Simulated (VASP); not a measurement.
A run of VASP 6.6.1 is set up as follows.

The input INCAR:

```
PREC     = Accurate       # precision mode
ENCUT    = 520            # plane-wave cutoff, eV
EDIFF    = 1E-7           # SCF threshold, eV
ISMEAR   = -1             # smearing method
SIGMA    = 0.1            # smearing width, eV
LREAL    = F              # projectors in reciprocal space
LASPH    = T              # aspherical terms in the spheres
NELM     = 60             # most SCF steps
ALGO     = Normal         # electronic algorithm
ISIF     = 2              # what is computed and relaxed
LWAVE    = F              # write WAVECAR
LCHARG   = F              # write CHGCAR
GGA      = B5             # functional
ALDAX    = 1.0          
AGGAX    = 1.0          
AGGAC    = 1.0          
ALDAC    = 0.0          
NBANDS   = 19             # bands
```

The input KPOINTS:

```
regular mesh
0
Gamma
  9 9 9
```

Contents of POSCAR:

```
Cd
1.0
    0.0000000000      3.6743352700      3.6743352700
    3.6743352700      0.0000000000      3.6743352700
    3.6743352700      3.6743352700      0.0000000000
Cd
2
Direct
    0.1250000000      0.1250000000      0.1250000000
    0.8750000000      0.8750000000      0.8750000000
```

Potentials or basis: VASP PAW PBE potentials, release 64 (Cd).

Run with:

```bash
$ cat potpaw_PBE.64/Cd/POTCAR > POTCAR
$ mpirun -np 1 vasp_std > vasp.out
```

Problem. Estimate the band gap on the k mesh.

Solution. Zero (bands 12 and 13 overlap by 2.36 eV).

Problem. Predict the pressure.

Solution. -0.5 GPa.

Caveat: the PAW data sets were made with another functional, which shifts forces and pressure a little.

Cost: the BLYP single point behind this (2 atoms in its input) took 79 s on one MPI rank of Intel Xeon 8481C. The host was shared with other jobs, which can slow a run.
